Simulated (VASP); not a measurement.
# Fe (R-3m) in VASP: notebook, part 2 of 2

VASP 6.6.1. The steps go on from the part before.

### 4 Single point, PBEsol

This run uses another cell than the first one: it holds 12 atoms, not 2.

INCAR

```
SYSTEM = Fe
  ALGO = Fast
  EDIFF = 1E-7
  ENCUT = 520
  GGA = PS
  ISIF = 2
  ISMEAR = 0
  LASPH = .True.
  LCHARG = .False.
  LREAL = .False.
  LWAVE = .False.
  NBANDS = 60
  NELM = 60
  PREC = Accurate
  SIGMA = 0.1
```

KPOINTS

```
k-points
0
Gamma
  9 9 9
  0 0 0
```

POSCAR

```
Fe
1.0
    2.9294363487      1.6913108645      5.2814393601
   -2.9294363487      1.6913108645      5.2814393601
    0.0000000000     -3.3826217290      5.2814393601
Fe
12
Direct
    0.0207095060      0.6308351817      0.0207095060
    0.0207095060      0.0207095060      0.6308351817
    0.6308351817      0.0207095060      0.0207095060
    0.9792904940      0.3691648183      0.9792904940
    0.3691648183      0.9792904940      0.9792904940
    0.9792904940      0.9792904940      0.3691648183
    0.2332278523      0.6100785046      0.2332278523
    0.2332278523      0.2332278523      0.6100785046
    0.6100785046      0.2332278523      0.2332278523
    0.7667721477      0.3899214954      0.7667721477
    0.3899214954      0.7667721477      0.7667721477
    0.7667721477      0.7667721477      0.3899214954
```

Potentials or basis: VASP PAW PBE potentials, release 64 (Fe).

Launch:

```bash
$ cat potpaw_PBE.64/Fe/POTCAR > POTCAR
$ mpirun -np 1 vasp_std > vasp.out
```

OUTCAR:

```text
SYSTEM = Fe
   EDIFF = 1E-7
   ENCUT = 520
   GGA = PS
   ISIF = 2
   ISMEAR = 0
   LASPH = .True.
   LREAL = .False.
   NELM = 60
   PREC = Accurate

 ion  position               nearest neighbor table
   1  0.021  0.631  0.021-   4 1.97  12 2.27  11 2.27   7 2.28   3 2.28   2 2.28
   2  0.021  0.021  0.631-   6 1.97  10 2.27  11 2.27   8 2.28   1 2.28   3 2.28
   3  0.631  0.021  0.021-   5 1.97  12 2.27  10 2.27   9 2.28   1 2.28   2 2.28
   4  0.979  0.369  0.979-   1 1.97   8 2.27   9 2.27  10 2.28   5 2.28   6 2.28
   5  0.369  0.979  0.979-   3 1.97   8 2.27   7 2.27  11 2.28   4 2.28   6 2.28
   6  0.979  0.979  0.369-   2 1.97   7 2.27   9 2.27  12 2.28   5 2.28   4 2.28
   7  0.233  0.610  0.233-   9 2.21   8 2.21  12 2.26  11 2.26   6 2.27   5 2.27   1 2.28
   8  0.233  0.233  0.610-   7 2.21   9 2.21  10 2.26  11 2.26   4 2.27   5 2.27   2 2.28
   9  0.610  0.233  0.233-   7 2.21   8 2.21  12 2.26  10 2.26   6 2.27   4 2.27   3 2.28
  10  0.767  0.390  0.767-  11 2.21  12 2.21   8 2.26   9 2.26   2 2.27   3 2.27   4 2.28
  11  0.390  0.767  0.767-  10 2.21  12 2.21   8 2.26   7 2.26   2 2.27   1 2.27   5 2.28
  12  0.767  0.767  0.390-  10 2.21  11 2.21   7 2.26   9 2.26   1 2.27   3 2.27   6 2.28

  LATTYP: Found a trigonal (rhomboedric) cell.
[... 1726 lines left out ...]

  FORCE on cell =-STRESS in cart. coord.  units (eV):
  Direction    XX          YY          ZZ          XY          YZ          ZX
  --------------------------------------------------------------------------------------
  -------------------------------------------------------------------------------------
  Total       -0.8071560     -0.8071560     -1.1659564      0.0000000      0.0000000      0.0000000
  in kB       -8.2367712     -8.2367712    -11.8982160      0.0000000      0.0000000      0.0000000
  external PRESSURE =      -9.4572528 kB  Pullay stress =       0.0000000 kB

 VOLUME and BASIS-vectors are now :
 -----------------------------------------------------------------------------
  energy-cutoff  :      520.00
  volume of cell :      157.00
      direct lattice vectors                 reciprocal lattice vectors
     2.929436349  1.691310864  5.281439360     0.170681299  0.098542894  0.063114108
    -2.929436349  1.691310864  5.281439360    -0.170681299  0.098542894  0.063114108
     0.000000000 -3.382621729  5.281439360     0.000000000 -0.197085787  0.063114108

 POSITION                                       TOTAL-FORCE (eV/Angst)
 -----------------------------------------------------------------------------------
     -1.78732      1.03191      3.55047         0.019792     -0.011427     -0.061241
      0.00000     -2.06382      3.55047        -0.000000      0.022853     -0.061241
      1.78732      1.03191      3.55047        -0.019792     -0.011427     -0.061241
      1.78732     -1.03191     12.29385        -0.019792      0.011427      0.061241
     -1.78732     -1.03191     12.29385         0.019792      0.011427      0.061241
      0.00000      2.06382     12.29385        -0.000000     -0.022853      0.061241
     -1.10396      0.63737      5.68565        -0.002750      0.001587     -0.000818
      0.00000     -1.27474      5.68565        -0.000000     -0.003175     -0.000818
      1.10396      0.63737      5.68565         0.002750      0.001587     -0.000818
      1.10396     -0.63737     10.15867         0.002750     -0.001587      0.000818
     -1.10396     -0.63737     10.15867        -0.002750     -0.001587      0.000818
      0.00000      1.27474     10.15867        -0.000000      0.003175      0.000818
 -----------------------------------------------------------------------------------
    total drift:                                0.000000      0.000000     -0.000000

  FREE ENERGIE OF THE ION-ELECTRON SYSTEM (eV)
  ---------------------------------------------------
  free  energy   TOTEN  =       -95.4569793994 eV

  energy  without entropy=      -95.3617236176  energy(sigma->0) =      -95.40935151
```

OSZICAR:

```text
N       E                     dE             d eps       ncg     rms          rms(c)
DAV:   1     0.844939214843E+03    0.84494E+03   -0.40184E+04 10200   0.202E+03
DAV:   2    -0.385676548727E+01   -0.84880E+03   -0.82032E+03 10200   0.437E+02
DAV:   3    -0.960921385458E+02   -0.92235E+02   -0.81113E+02 12500   0.177E+02
[... 13 lines left out ...]
RMM:  17    -0.954569778353E+02   -0.69592E-06   -0.58758E-05 16012   0.249E-02    0.265E-03
RMM:  18    -0.954569789538E+02   -0.11186E-05   -0.10184E-05 15993   0.820E-03    0.749E-04
RMM:  19    -0.954569792310E+02   -0.27713E-06   -0.22564E-06 12339   0.353E-03    0.797E-04
RMM:  20    -0.954569793647E+02   -0.13374E-06   -0.39142E-07  8869   0.224E-03    0.195E-04
RMM:  21    -0.954569793994E+02   -0.34718E-07   -0.10890E-07  7751   0.166E-03
   1 F= -.95456979E+02 E0= -.95409352E+02  d E =-.952558E-01
```

stdout:

```text
POSCAR found type information on POSCAR Fe
 POSCAR found :  1 types and      12 ions
 scaLAPACK will be used
 -----------------------------------------------------------------------------
|                                                                             |
|                                                                             |
|     You enforced a specific xc type in the INCAR file but a different       |
|     I HOPE YOU KNOW WHAT YOU ARE DOING!                                     |
|                                                                             |
 -----------------------------------------------------------------------------

 LDA part: xc-table for (Slater+PW92), standard interpolation
 POSCAR, INCAR and KPOINTS ok, starting setup
 FFT: planning ... GRIDC
 FFT: planning ... GRID_SOFT
 FFT: planning ... GRID
 WAVECAR not read
 entering main loop
```

Wall time 23 min (1 thread of Intel Xeon Platinum 8488C (Sapphire Rapids), shared host); peak memory 0.68 GiB.

What came out:

```
Free energy            : -95.4570 eV
Pressure               : -0.9 GPa
Largest force          : 0.065 eV/Å
Band gap on the k mesh : zero (bands 48 and 49 overlap by 0.31 eV)
```

Forces in eV/Å, atoms in the order of the input:
```
Fe   0.020 -0.011 -0.061
Fe   0.000  0.023 -0.061
Fe  -0.020 -0.011 -0.061
Fe  -0.020  0.011  0.061
Fe   0.020  0.011  0.061
Fe   0.000 -0.023  0.061
Fe  -0.003  0.002 -0.001
Fe   0.000 -0.003 -0.001
Fe   0.003  0.002 -0.001
Fe   0.003 -0.002  0.001
Fe  -0.003 -0.002  0.001
Fe   0.000  0.003  0.001
```

Levels at points of the mesh, in eV from the Fermi level:
```
           k point  band 44  band 45  band 46  band 47  band 48  band 49  band 50  band 51  band 52  band 53
(0.00, 0.00, 0.00)    -0.55    -0.18    -0.18     0.06     0.16     0.16     0.34     0.34     0.49     0.75
```

Caveat: atoms lie so close that the PAW spheres overlap strongly, which falsifies energies and pressures; the PAW data sets were made with another functional, which shifts forces and pressure a little; the run has no spin polarisation. Spin polarisation is off, so any magnetic state and its effect on volume and gap are missing.

### 5 Overview

```tsv
task	spin	cell	k mesh	cutoff (eV)	gap on the mesh (eV)	pressure (GPa)	moment (μB)	largest force (eV/Å)
single point	collinear, ferromagnetic start	a = 3.414 Å, angles 54.5°, 2 atoms, atomic positions A	9 × 9 × 9	520	none	0.8	2.66	1.81
relaxation of cell and atoms	collinear, ferromagnetic start	relaxed from a = 3.414 Å, angles 54.5°, 2 atoms, atomic positions A	6 × 6 × 6	600	none	-0.1	0.00	0.01
single point	off	a = 6.272 Å, angles 55.7°, 12 atoms, atomic positions B	9 × 9 × 9	520	none	-0.9	-	0.07
```

Alike in all rows: level PBEsol; potentials or basis VASP PAW PBE potentials, release 64 (Fe); smearing gaussian 0.1 eV.

Caveats: some runs use coarse meshes; the PAW data sets were made with another functional, which shifts forces and pressure a little; atoms lie so close that the PAW spheres overlap strongly, which falsifies energies and pressures (at least some runs).

Absolute energies hang on the potentials; compare differences alone.
